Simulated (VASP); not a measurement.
A run of VASP 6.6.1:

The input INCAR:

```
SYSTEM = Hg
PREC = Accurate
ENCUT = 600
EDIFF = 1E-6
ISMEAR = -1
SIGMA = 0.1
LREAL = .FALSE.
LASPH = .TRUE.
NELM = 80
ALGO = Normal
ISIF = 3
LWAVE = .FALSE.
LCHARG = .FALSE.
GGA = RP
IBRION = 2
NSW = 80
EDIFFG = -0.01
```

KPOINTS

```
regular mesh
0
G
  7 7 10
  0 0 0
```

Contents of POSCAR:

```
Hg
1.0
    5.0707881349      0.0000000000      0.0000000000
   -2.5353940674      4.3914313420      0.0000000000
    0.0000000000      0.0000000000      3.1083931267
Hg
3
Direct
    0.0000000000      0.0000000000      0.0000000000
    0.3333333333      0.6666666667      0.5000000000
    0.6666666667      0.3333333333      0.5000000000
```

Potentials or basis: VASP PAW PBE potentials, release 64 (Hg).

Command:

```bash
$ cat potpaw_PBE.64/Hg/POTCAR > POTCAR
$ mpirun -np 1 vasp_std > vasp.out
```

Hardware: 1 thread of Oxide Virtual Turin-like Processor, on a shared host.

Task: Estimate the wall time of this run.

Result: Wall time 12 min on 1 thread of Oxide Virtual Turin-like Processor, on a shared host, peak memory 0.23 GiB. Counts: scf iterations 149, k points 48, ion steps 17.
